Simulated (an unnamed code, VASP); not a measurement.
TaSi5B2 in VASP and in the unnamed code

```xyz
8
Lattice="0.0000 3.7602 3.7602 3.7602 0.0000 3.7602 3.7602 3.7602 0.0000" Properties=species:S:1:pos:R:3 pbc="T T T"
Ta    3.7602    3.7602    3.7602
Si    6.5762    6.5762    6.5762
Si    4.7045    4.7045    6.5762
Si    4.7045    6.5762    4.7045
Si    6.5762    4.7045    4.7045
Si    5.6404    5.6404    5.6404
B     1.8801    1.8801    1.8801
B     0.0000    0.0000    0.0000
```

Alike in both runs: task relaxation of cell and atoms; functional PBE; k mesh 4 × 4 × 4; occupations gaussian, width 0.2 eV; no spin polarisation.

```csv
,VASP,unnamed code
version,VASP 6.6.1,unnamed code
potentials or method,"VASP PAW PBE potentials, release 64 (Ta_pv, Si, B), cutoff 500 eV","scalar-relativistic, plane waves, PAW"
valence electrons in the cell,37,39
```

The unnamed code gave:

- gap on the k mesh at the Fermi level, each at its own relaxed structure (eV): none
- relaxed volume (Å³/atom): 24.21
- relaxed cell length with the largest relative difference (Å): 6.494

**Question.** What did VASP give for the same quantities?

**Answer.** gap on the k mesh at the Fermi level, each at its own relaxed structure (eV): none; relaxed volume (Å³/atom): 24.22; relaxed cell length with the largest relative difference (Å): 6.495.

A gap of «none» marks a metal or a gap that the smearing closes. VASP's potentials hold 37 valence electrons a cell and the unnamed code's 39, so a difference there can come from the potentials and not from the codes.

The k mesh is coarse, so the values compare programs but aren't converged. Spin-orbit coupling is off throughout. Noted on VASP's run: the volume moved by over 15 %.

Run times:

- unnamed code: 24 s of wall time on 1 thread of an Intel Xeon Platinum 8488C (Sapphire Rapids), started by `dft run input.yaml --threads 1 --pin off --max-ram 2560MiB --backend cpu --events-out ev --progress --plain --runs-dir out`.

Each run was timed once on a host shared with other jobs, which can slow it. The unnamed code's time covers its whole relaxation, of 10 steps. The unnamed code was a development build.
